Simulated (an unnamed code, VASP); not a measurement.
One calculation of CoO, two programs

INCAR

```
SYSTEM = CoO
PREC = Accurate
ENCUT = 700
EDIFF = 1E-6
ISMEAR = -1
SIGMA = 0.05
LREAL = .FALSE.
LASPH = .TRUE.
NELM = 200
ALGO = Normal
ISIF = 2
LWAVE = .FALSE.
LCHARG = .TRUE.
ISPIN = 2
MAGMOM = 0.5 0
LORBIT = 11
NUPDOWN = 0.5
LMAXMIX = 4
GGA = PS
LELF = .TRUE.
LVHAR = .TRUE.
NBANDS = 22
GGA_COMPAT = .FALSE.
```

File KPOINTS:

```
Automatic mesh
0
G
  10 10 10
  0 0 0
```

The input POSCAR:

```
CoO
1.0
   -1.5080000000      1.5080000000      2.1072475377
    1.5080000000     -1.5080000000      2.1072475377
    1.5080000000      1.5080000000     -2.1072475377
Co O
1 1
Direct
    0.0000000000      0.0000000000      0.0000000000
    0.5000000000      0.5000000000      0.0000000000
```

File input.yaml:

```yaml
crystal:
  lattice:
    - [-1.508, 1.508, 2.1072475377]
    - [1.508, -1.508, 2.1072475377]
    - [1.508, 1.508, -2.1072475377]
  atoms:
    - { symbol: Co, position: [0.0, 0.0, 0.0], spin: 0.5 }
    - { symbol: O, position: [0.5, 0.5, 0.0] }
hamiltonian:
  xc: pbesol
  pseudopotentials: { kind: paw }
magnetization:
  spin_polarized: true
  initial_magnetization: 0.5
  spin_locking: { lock_magnetization: hard }
kpoints:
  mp_grid: { grid: [10, 10, 10] }
scf:
  occupations: { method: fermi_dirac, width: 0.05 }
  lower_state_search: "off"
output:
  forces: true
  stress: true
  eigenvalues: true
```

Alike in both runs: task single point; functional PBEsol; k mesh 10 × 10 × 10; occupations fermi-dirac, width 0.05 eV; collinear spin; fixed moment 0.5 μB.

|  | VASP | unnamed code |
| --- | --- | --- |
| version | VASP 6.6.1 | unnamed code |
| potentials or method | VASP PAW PBE potentials, release 64 (Co_sv, O) | unnamed-code PAW |
| plane-wave cutoff (eV) | 700 | 420 |
| valence electrons in the cell | 23 | 23 |

```csv
,VASP,unnamed code,unnamed code less VASP
pressure (GPa),-27.2,-26.4,+0.83
"traceless stress, the component that is largest in VASP (GPa)",0.23,0.23,-0.005
net moment per atom (μB),0.25,0.25,0.000
size of the moment on the site where the two differ most (μB),0.49,0.48,-0.011
```

VASP's potentials were made for PBE, not for PBEsol. Site moments also hang on the region over which each program counts them.

Run times:

- unnamed code: 7.8 s of wall time on 2 threads of an AMD EPYC 7571, started by `dft run input.yaml --threads 2 --pin off --max-ram 5632MiB --backend cpu --events-out ev --progress --plain --runs-dir out`.

Each time is that of a single run on a shared host, so it is rough. A run may also have computed things that aren't shown. The unnamed code was a development build. These times show the scale of the cost.
